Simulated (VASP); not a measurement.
**CdTe: single point with r2SCAN**

CdTe:

```
Cd Te
1.0
     0.00000    3.24716    3.24716
     3.24716    0.00000    3.24716
     3.24716    3.24716    0.00000
Cd Te
1 1
Direct
  0.00000 0.00000 0.00000
  0.25000 0.25000 0.25000
```

This cell differs from its parent crystal: strain -1.0%.

```yaml
Program: VASP 6.6.1
Task: single point
Functional: r2SCAN
Potentials_or_basis: VASP PAW PBE potentials, release 64 (Cd, Te)
Cutoff: 520 eV
k_mesh: 6 × 6 × 6
Occupations: fermi-dirac, width 0.02 eV
Spin: non-collinear spin, zero start, spin-orbit coupling
Starting_moments: "[[0.0, 0.0, 0.0], [0.0, 0.0, 0.0]] μB"
```

```
Pressure                                              : 1.4 GPa
Net moment                                            : 0.00 μB per cell
Valence electrons inside the program's atomic spheres : Cd 10.31; Te 3.48
```

Moments on the atoms (μB; x, y, z):
```
Cd  0.00 0.00 0.00
Te  0.00 0.00 0.00
```

Run time: 8.8 min on 1 thread of Intel(R) Xeon(R) Platinum 8375C CPU @ 2.90GHz (Ice Lake), on a shared host, peak memory 0.49 GiB.

Caveat: the cell differs from its parent crystal (strain -1.0%); the PAW data sets were made with another functional, which shifts forces and pressure a little.
